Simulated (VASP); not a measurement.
An input for VASP 6.6.1 (SiO2):

INCAR

```
SYSTEM = SiO2
PREC = Accurate
ENCUT = 520
EDIFF = 1E-7
ISMEAR = 0
SIGMA = 0.02
LREAL = .FALSE.
LASPH = .TRUE.
NELM = 100
ALGO = Normal
ISIF = 2
LWAVE = .FALSE.
LCHARG = .FALSE.
LDIPOL = .TRUE.
IDIPOL = 3
DIPOL = 0.5 0.5 0.290
GGA = PE
NBANDS = 15
```

KPOINTS

```
Automatic mesh
0
G
  12 12 1
  0 0 0
```

POSCAR

```
SiO2
1.0
    2.6981621093     -0.0215329835      0.0000000000
   -1.3303791416      2.3476324247      0.0000000000
    0.0000000000      0.0000000000     27.6049331200
Si O
1 2
Direct
    0.0000000000      0.0000000000      0.2898032741
    0.3333372980      0.6666835824      0.2566297538
    0.6666627020      0.3333164176      0.3229767944
```

Potentials or basis: VASP PAW PBE potentials, release 64 (Si, O).

Command:

```bash
$ cat potpaw_PBE.64/Si/POTCAR potpaw_PBE.64/O/POTCAR > POTCAR
$ mpirun -np 1 vasp_std > vasp.out
```

Task: What does the program do with it?

Result: The run stopped without a result. It printed:

OUTCAR:

```text
SYSTEM = SiO2
   PREC = Accurate
   ENCUT = 520
   EDIFF = 1E-7
   ISMEAR = 0
   LREAL = .FALSE.
   LASPH = .TRUE.
   NELM = 100
   ISIF = 2
   GGA = PE
[... 101 lines left out ...]
|     E        R     R  R     R  O     O  R     R     ###     ###     ###     |
|     EEEEE    RRRRRR   RRRRRR   O     O  RRRRRR       #       #       #      |
|     E        R   R    R   R    O     O  R   R                               |
|     E        R    R   R    R   O     O  R    R      ###     ###     ###     |
|     EEEEEEE  R     R  R     R  OOOOOOO  R     R     ###     ###     ###     |
|                                                                             |
|     IBZKPT: not all point group operations associated with the symmetry     |
|     operators of the crystalline lattice are members of the point group     |
|     of the reciprocal lattice.                                              |
|                                                                             |
|       ---->  I REFUSE TO CONTINUE WITH THIS SICK JOB ... BYE!!! <----       |
|                                                                             |
 -----------------------------------------------------------------------------
```

On the terminal:

```text
POSCAR found type information on POSCAR SiO
 POSCAR found :  2 types and       3 ions
[... 43 lines left out ...]

1
```

The PBE single point behind this (3 atoms in its input) lasted 0.5 s of wall time on one MPI rank of Intel Xeon 6975P-C (Granite Rapids). The host was shared, so the time is rough.
